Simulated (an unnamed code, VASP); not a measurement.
## NiSeO in VASP and in the unnamed code

```
Ni O Se
1.0
     2.86755    0.00000    0.00000
    -1.43378    2.48338    0.00000
     0.00000    0.00000   30.55792
Ni O Se
1 1 1
Direct
  0.33333 0.66667 0.31556
  0.66667 0.33333 0.33921
  0.66667 0.33333 0.22880
```

Alike in both runs: task single point; functional r2SCAN; k mesh 12 × 12 × 1; occupations fermi-dirac, width 0.02 eV; no spin polarisation.

```csv
,VASP,unnamed code
version,VASP 6.6.1,unnamed code
potentials or method,"VASP PAW PBE potentials, release 64 (Ni, O, Se)","plane waves, PAW"
plane-wave cutoff (eV),520,500
valence electrons in the cell,22,40
```

|  | VASP | unnamed code | unnamed code less VASP |
| --- | --- | --- | --- |
| rms of the force components (eV/Å) | 0.033 | 0.001 | -0.0318 |

VASP's potentials were made for PBE, not for r2SCAN. Atom by atom the forces differ by 0.033 eV/Å (rms over components). VASP's potentials hold 22 valence electrons a cell and the unnamed code's 40, so a difference there can come from the potentials and not from the codes.

Time and hardware:

- unnamed code: 7.5 s of wall time on 4 threads of an Arm Neoverse V2, started by `dft run input.yaml --threads 4 --pin off --max-ram 5529MiB --backend cpu --events-out ev --progress --plain --runs-dir out`.

Each time is that of a single run on a shared host, so it is rough. A run may also have computed things that aren't shown. The unnamed code was a development build.
